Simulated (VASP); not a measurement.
# Sb (Pm-3m) in VASP: notebook

Aim: see how the results for Sb move with the level of theory and the settings. Levels: r2SCAN-based global hybrid with 50 % exact exchange, PBE0. Tasks: single point.

Everything below comes from runs of VASP 6.6.1. Logs are shortened: lines on timing, memory, paths and dates and some standing lists are left out, and cuts for length are marked.

## 1. The cell of the first run

Symmetry: Pm-3m, No. 221, cubic system. Conventional cell: a = 3.160 Å, b = 3.160 Å, c = 3.160 Å, α = 90.00°, β = 90.00°, γ = 90.00°. Within 4.2 Å of Sb (site symmetry m-3m) lie 6 Sb at 3.16 Å.

This isn't the form of Sb at room conditions, which is rhombohedral.

## 2. Single point, r2SCAN-based global hybrid with 50 % exact exchange

POSCAR

```
Sb
1.0
    3.1600000000      0.0000000000      0.0000000000
    0.0000000000      3.1600000000      0.0000000000
    0.0000000000      0.0000000000      3.1600000000
Sb
1
Direct
    0.0000000000      0.0000000000      0.0000000000
```

INCAR.step1

```
  PREC = Accurate
  ENCUT = 500
  EDIFF = 1E-5
  ISMEAR = -1
  SIGMA = 0.05
  LREAL = False
  LASPH = True
  NELM = 300
  ALGO = All
  ISIF = 2
  LWAVE = True
  GGA = PE
  NBANDS = 8
  GGA_COMPAT = False
  ISEARCH = 1
  KPAR = 4
```

INCAR.step2

```
  PREC = Accurate
  ENCUT = 500
  EDIFF = 1E-6
  ISMEAR = -1
  SIGMA = 0.05
  LREAL = False
  LASPH = True
  NELM = 300
  ALGO = All
  ISIF = 2
  LWAVE = False
  LCHARG = True
  METAGGA = R2SCAN
  LHFCALC = True
  AEXX = 0.5
  LMIXTAU = True
  PRECFOCK = Normal
  LVHAR = True
  ISTART = 1
  NBANDS = 8
  GGA_COMPAT = False
  ISEARCH = 1
  KPAR = 4
```

KPOINTS

```
Automatic mesh
0
Gamma
  5 5 5
```

Potentials or basis: VASP PAW PBE potentials, release 64 (Sb).

Launch:

```sh
$ cat potpaw_PBE.64/Sb/POTCAR > POTCAR
$ cp INCAR.step1 INCAR
$ mpirun -np 4 vasp_std > vasp.out
$ cp INCAR.step2 INCAR
$ mpirun -np 4 vasp_std > vasp.out
```

OUTCAR:

```text
PREC = Accurate
   ENCUT = 500
   EDIFF = 1E-6
   ISMEAR = -1
   LREAL = False
   LASPH = True
   NELM = 300
   ISIF = 2
   METAGGA = R2SCAN
   LHFCALC = True
   AEXX = 0.5
   PRECFOCK = Normal
   ISTART = 1

 ion  position               nearest neighbor table
   1  0.000  0.000  0.000-

  LATTYP: Found a simple cubic cell.
 ALAT       =     3.1600000000

  Lattice vectors:

 A1 = (   3.1600000000,   0.0000000000,   0.0000000000)
 A2 = (   0.0000000000,   3.1600000000,   0.0000000000)
 A3 = (   0.0000000000,   0.0000000000,   3.1600000000)

Analysis of symmetry for initial positions (statically):
=====================================================================
 Subroutine PRICEL returns:
 Original cell was already a primitive cell.

 Routine SETGRP: Setting up the symmetry group for a
 simple cubic supercell.

 Subroutine GETGRP returns: Found 48 space group operations
 (whereof 48 operations were pure point group operations)
 out of a pool of 48 trial point group operations.

The static configuration has the point symmetry O_h .

Analysis of symmetry for dynamics (positions and initial velocities):
=====================================================================
 Subroutine PRICEL returns:
 Original cell was already a primitive cell.

 Routine SETGRP: Setting up the symmetry group for a
 simple cubic supercell.

 Subroutine GETGRP returns: Found 48 space group operations
 (whereof 48 operations were pure point group operations)
 out of a pool of 48 trial point group operations.

The dynamic configuration has the point symmetry O_h .

 Subroutine INISYM returns: Found 48 space group operations
 (whereof 48 operations are pure point group operations),
 and found     1 'primitive' translations

----------------------------------------------------------------------------------------

                                     Primitive cell

  volume of cell :      31.5545

  direct lattice vectors                    reciprocal lattice vectors
     3.160000000  0.000000000  0.000000000     0.316455696  0.000000000  0.000000000
     0.000000000  3.160000000  0.000000000     0.000000000  0.316455696  0.000000000
     0.000000000  0.000000000  3.160000000     0.000000000  0.000000000  0.316455696

  length of vectors
     3.160000000  3.160000000  3.160000000     0.316455696  0.316455696  0.316455696

  position of ions in fractional coordinates (direct lattice)
     0.000000000  0.000000000  0.000000000

  ion indices of the primitive-cell ions
   primitive index   ion index
                 1           1

----------------------------------------------------------------------------------------

 KPOINTS: Automatic mesh

Automatic generation of k-mesh.
 Grid dimensions read from file:
 generate k-points for:    5    5    5

 Generating k-lattice:

  Cartesian coordinates                     Fractional coordinates (reciprocal lattice)
     0.063291139  0.000000000  0.000000000     0.200000000  0.000000000  0.000000000
     0.000000000  0.063291139  0.000000000     0.000000000  0.200000000  0.000000000
     0.000000000  0.000000000  0.063291139     0.000000000  0.000000000  0.200000000

  Length of vectors
     0.063291139  0.063291139  0.063291139

  Shift w.r.t. Gamma in fractional coordinates (k-lattice)
     0.000000000  0.000000000  0.000000000

 Subroutine IBZKPT returns following result:
 ===========================================

 Found     10 irreducible k-points:

 Following reciprocal coordinates:
            Coordinates               Weight
  0.000000  0.000000  0.000000      1.000000
  0.200000  0.000000  0.000000      6.000000
  0.400000  0.000000  0.000000      6.000000
  0.200000  0.200000  0.000000     12.000000
  0.400000  0.200000  0.000000     24.000000
  0.400000  0.400000  0.000000     12.000000
  0.200000  0.200000  0.200000      8.000000
  0.400000  0.200000  0.200000     24.000000
  0.400000  0.400000  0.200000     24.000000
  0.400000  0.400000  0.400000      8.000000
   k-points           NKPTS =     10   k-points in BZ     NKDIM =    125   number of bands    NBANDS=      8
   number of dos      NEDOS =    301   number of ions     NIONS =      1
   total plane-waves  NPLWV =  13824
   dimension x,y,z NGX =    24 NGY =   24 NGZ =   24
   dimension x,y,z NGXF=    48 NGYF=   48 NGZF=   48
   ions per type =               1
   NGX,Y,Z   is equivalent  to a cutoff of  12.63, 12.63, 12.63 a.u.
   NGXF,Y,Z  is equivalent  to a cutoff of  25.25, 25.25, 25.25 a.u.
 SYSTEM =  unknown system
   PREC   = accura    normal or accurate (medium, high low for compatibility)
   ISTART =      1    job   : 0-new  1-cont  2-samecut
   ICHARG =      0    charge: 1-file 2-atom 10-const
   ISPIN  =      1    spin polarized calculation?
   LNONCOLLINEAR =      F non collinear calculations
   LSORBIT =      F    spin-orbit coupling
   LASPH  =      T    aspherical Exc in radial PAW
   ENCUT  =  500.0 eV  36.75 Ry    6.06 a.u.   5.76  5.76  5.76*2*pi/ulx,y,z
   NELM   =    300;   NELMIN=  2; NELMDL=  0     # of ELM steps
   EDIFF  = 0.1E-05   stopping-criterion for ELM
   LREAL  =      F    real-space projection
   EDIFFG = 0.1E-04   stopping-criterion for IOM
   NSW    =      0    number of steps for IOM
   IBRION =     -1    ionic relax: 0-MD 1-quasi-New 2-CG
   NFREE  =      0    steps in history (QN), initial steepest desc. (CG)
   ISIF   =      2    stress and relaxation
   ISYM   =      3    0-nonsym 1-usesym 2-fastsym
   POTIM  = 0.5000    time-step for ionic-motion
   TEBEG  =    0.0;   TEEND  =   0.0 temperature during run
   PSTRESS=    0.0 pullay stress
   NELECT =       5.0000    total number of electrons
   NUPDOWN=      -1.0000    fix difference up-down
   EMIN   =  10.00;   EMAX   =-10.00  energy-range for DOS
   EFERMI =   0.00;   METHOD = LEGACY
   ISMEAR =    -1;   SIGMA  =   0.05  broadening in eV -4-tet -1-fermi 0-gaus
   EFERMI_NEDOS =   21; number of points for ismear=-14 and -15
   IALGO  =     58    algorithm
   IMIX   =      4    mixing-type and parameters
     AMIX     =   0.40;   BMIX     =  1.00
     AMIX_MAG =   1.60;   BMIX_MAG =  1.00
  volume/ion in A,a.u.               =      31.55       212.94
  Fermi-wavevector in a.u.,A,eV,Ry     =   0.885886  1.674081 10.677766  0.784794
  Thomas-Fermi vector in A             =   2.006979
   LORBIT       =      0    0 simple, 1 ext, 2 COOP (PROOUT), +10 PAW based schemes
   METAGGA = R2SCAN    functional components
   LHFCALC =     T    Hartree Fock is set to
   PRECFOCK=normal    Normal, Fast or Accurate (Low or Medium for compatibility)
   ENCUT4O =  -1.0   cutoff for four orbital integrals eV
   NKREDX  =     1    reduce k-point grid by
   NKREDY  =     1    reduce k-point grid by
   NKREDZ  =     1    reduce k-point grid by
   AEXX    =    0.5000 exact exchange contribution
   HFSCREEN=    0.0000 screening length (either q_TF or 0.3 A-1)
   HFSCREENC=   0.0000 screening length for correlation (either q_TF or 0.3 A-1)
   ENCUTFOCK=  -1.0 apply spherical cutoff to Coloumb kernel
   IVDW    =     0    specifies the selected vdW correction
   LEPSILON=     F    determine dielectric tensor
   LRPA    =     F    only Hartree local field effects (RPA)
 non-spin polarized calculation
  energy-cutoff  :      500.00
  volume of cell :       31.55
 maximum number of plane-waves:       812
 NGX is ok and might be reduce to    24
   NGX = 11   NGY = 11   NGZ = 11

 number of electron       5.0000001 magnetization

 Free energy of the ion-electron system (eV)
  ---------------------------------------------------
  ext. energy  EPLUGINS =         0.00000000
  ---------------------------------------------------
  free energy    TOTEN  =       -18.32732869 eV

  energy without entropy =      -18.32560393  energy(sigma->0) =      -18.32646631

 E-fermi :   5.6499     XC(G=0):  -5.6304

 val. band max:        5.4191200878   @ k =   0.2000   0.2000   0.0000
 cond. band min:       6.6285294495   @ k =   0.2000   0.2000   0.2000
 fundamental gap:      1.2094093617
 Fermi energy:         5.6499469727

 k-point     1 :       0.0000    0.0000    0.0000
  band No.  band energies     occupation
      1      -9.7434      2.00000
      2      10.4887      0.00000
      3      10.5382      0.00000
      4      10.5812      0.00000
      5      14.6757      0.00000
      6      14.7411      0.00000
      7      16.2499      0.00000
      8      25.9182      0.00000

 k-point     2 :       0.2000    0.0000    0.0000
  band No.  band energies     occupation
      1      -9.0823      2.00000
      2       4.2760      2.00000
      3      11.1790      0.00000
      4      11.2496      0.00000
      5      15.2442      0.00000
      6      16.2919      0.00000
      7      20.5652      0.00000
      8      23.2211      0.00000

 k-point     3 :       0.4000    0.0000    0.0000
  band No.  band energies     occupation
      1      -7.3976      2.00000
      2      -0.8034      2.00000
      3      12.6888      0.00000
      4      12.7286      0.00000
      5      16.6422      0.00000
      6      18.1079      0.00000
      7      20.2351      0.00000
      8      20.2424      0.00000

 k-point     4 :       0.2000    0.2000    0.0000
  band No.  band energies     occupation
      1      -8.4199      2.00000
      2       4.8292      2.00000
      3       5.4191      1.98456
      4      11.8674      0.00000
      5      16.2722      0.00000
      6      18.7003      0.00000
      7      20.6673      0.00000
      8      21.8027      0.00000

 k-point     5 :       0.4000    0.2000    0.0000
  band No.  band energies     occupation
      1      -6.7199      2.00000
      2      -0.0957      2.00000
      3       7.8993      0.00000
      4      13.3173      0.00000
      5      14.9794      0.00000
      6      18.0570      0.00000
      7      20.6889      0.00000
      8      21.1468      0.00000

 k-point     6 :       0.4000    0.4000    0.0000
  band No.  band energies     occupation
      1      -4.9322      2.00000
      2       1.2426      2.00000
      3       1.7044      2.00000
      4      11.1627      0.00000
      5      14.6568      0.00000
      6      19.6413      0.00000
      7      21.7335      0.00000
      8      21.8553      0.00000

 k-point     7 :       0.2000    0.2000    0.2000
  band No.  band energies     occupation
      1      -7.7602      2.00000
      2       5.4090      1.89816
      3       6.6285      0.00000
      4       7.6667      0.00000
      5      18.6112      0.00000
      6      19.5266      0.00000
      7      19.5356      0.00000
      8      21.1183      0.00000

 k-point     8 :       0.4000    0.2000    0.2000
  band No.  band energies     occupation
      1      -6.0428      2.00000
      2       0.5972      2.00000
      3       8.0385      0.00000
      4       9.1270      0.00000
      5      15.1984      0.00000
      6      16.0477      0.00000
      7      20.6031      0.00000
      8      22.1663      0.00000

 k-point     9 :       0.4000    0.4000    0.2000
  band No.  band energies     occupation
      1      -4.2535      2.00000
      2       1.8587      2.00000
      3       2.3183      2.00000
      4      10.1208      0.00000
      5      11.7621      0.00000
      6      16.9932      0.00000
      7      17.2367      0.00000
      8      21.6063      0.00000

 k-point    10 :       0.4000    0.4000    0.4000
  band No.  band energies     occupation
      1      -2.4123      2.00000
      2       3.1415      2.00000
      3       3.1630      2.00000
      4       4.2280      2.00000
      5      12.9071      0.00000
      6      13.6176      0.00000
      7      13.6443      0.00000
      8      17.8311      0.00000

------------------------ aborting loop because EDIFF is reached ----------------------------------------

  FORCE on cell =-STRESS in cart. coord.  units (eV):
  Direction    XX          YY          ZZ          XY          YZ          ZX
  --------------------------------------------------------------------------------------
  -------------------------------------------------------------------------------------
  Total       -1.9083467     -1.9083467     -1.9083467      0.0000000     -0.0000000     -0.0000000
  in kB      -96.8961713    -96.8961713    -96.8961713      0.0000000     -0.0000000     -0.0000000
  external PRESSURE =     -96.8961713 kB  Pullay stress =       0.0000000 kB

 VOLUME and BASIS-vectors are now :
 -----------------------------------------------------------------------------
  energy-cutoff  :      500.00
  volume of cell :       31.55
      direct lattice vectors                 reciprocal lattice vectors
     3.160000000  0.000000000  0.000000000     0.316455696  0.000000000  0.000000000
     0.000000000  3.160000000  0.000000000     0.000000000  0.316455696  0.000000000
     0.000000000  0.000000000  3.160000000     0.000000000  0.000000000  0.316455696

 POSITION                                       TOTAL-FORCE (eV/Angst)
 -----------------------------------------------------------------------------------
      0.00000      0.00000      0.00000         0.000000      0.000000      0.000000
 -----------------------------------------------------------------------------------
    total drift:                                0.000000     -0.000000     -0.000000

  FREE ENERGIE OF THE ION-ELECTRON SYSTEM (eV)
  ---------------------------------------------------
  free  energy   TOTEN  =       -18.3273286877 eV

  energy  without entropy=      -18.3256066172  energy(sigma->0) =      -18.32646765
```

Wall time 2.9 min (4 MPI ranks of Intel Xeon Platinum 8488C (Sapphire Rapids), shared host); peak memory 0.13 GiB.

What came out:

* Free energy: -18.3273 eV
* Pressure: -9.7 GPa
* Band gap on the k mesh: zero (an odd number of electrons rules out a gap without spin polarisation)

Levels at points of the mesh, in eV from the Fermi level:
| k point | band 1 | band 2 | band 3 | band 4 | band 5 | band 6 |
| --- | --- | --- | --- | --- | --- | --- |
| (0.00, 0.00, 0.00) | -15.39 | 4.84 | 4.89 | 4.93 | 9.03 | 9.09 |

Caveat: the k points lie up to 0.40 Å⁻¹ apart, too coarse for converged energies and pressures of a metal; the PAW data sets were made with another functional, which shifts forces and pressure a little; spin-orbit coupling is left out, which moves the levels of the heavy elements; an odd number of electrons without spin polarisation forces a metal; a magnetic or distorted state may lie lower.

## 3. Single point, PBE0

POSCAR is that of step 2.

INCAR.step1

```
SYSTEM = Sb
ALGO = All ; EDIFF = 1E-5
ENCUT = 450 ; GGA = PE
GGA_COMPAT = .False. ; ISEARCH = 1
ISIF = 2 ; ISMEAR = -1
KPAR = 4 ; LASPH = .True.
LCHARG = .False. ; LREAL = .False.
LWAVE = .True. ; NBANDS = 8
NELM = 300 ; PREC = Accurate
SIGMA = 0.05
```

INCAR.step2

```
SYSTEM = Sb
AEXX = 0.25 ; ALGO = All
EDIFF = 1E-6 ; ENCUT = 450
GGA = PE ; GGA_COMPAT = .False.
ISEARCH = 1 ; ISIF = 2
ISMEAR = -1 ; ISTART = 1
KPAR = 4 ; LASPH = .True.
LCHARG = .False. ; LHFCALC = .True.
LREAL = .False. ; LWAVE = .False.
NBANDS = 8 ; NELM = 300
PREC = Accurate ; PRECFOCK = Normal
SIGMA = 0.05
```

KPOINTS

```
k-points
0
Gamma
  5 5 5
  0 0 0
```

Potentials or basis: VASP PAW PBE potentials, release 64 (Sb).

Launch:

```sh
$ cat potpaw_PBE.64/Sb/POTCAR > POTCAR
$ cp INCAR.step1 INCAR
$ mpirun -np 4 vasp_std > vasp.out
$ cp INCAR.step2 INCAR
$ mpirun -np 4 vasp_std > vasp.out
```

Run time: 60 s. Hardware: 4 MPI ranks of Intel Xeon 6975P-C (Granite Rapids), shared host; peak memory 0.13 GiB.

The run converged. Its results:

| Item | Value |
| --- | --- |
| Free energy | -5.4060 eV |
| Pressure | -5.6 GPa |
| Band gap on the k mesh | zero (an odd number of electrons rules out a gap without spin polarisation) |

Levels at points of the mesh, in eV from the Fermi level:
| k point | band 1 | band 2 | band 3 | band 4 | band 5 |
| --- | --- | --- | --- | --- | --- |
| (0.00, 0.00, 0.00) | -13.78 | 3.87 | 3.91 | 3.91 | 7.68 |

Caveat: the k points lie up to 0.40 Å⁻¹ apart, too coarse for converged energies and pressures of a metal; the PAW data sets were made with another functional, which shifts forces and pressure a little; spin-orbit coupling is left out, which moves the levels of the heavy elements; an odd number of electrons without spin polarisation forces a metal; a magnetic or distorted state may lie lower.

The gap in the log of VASP goes by the Fermi energy; the results here count the filled bands.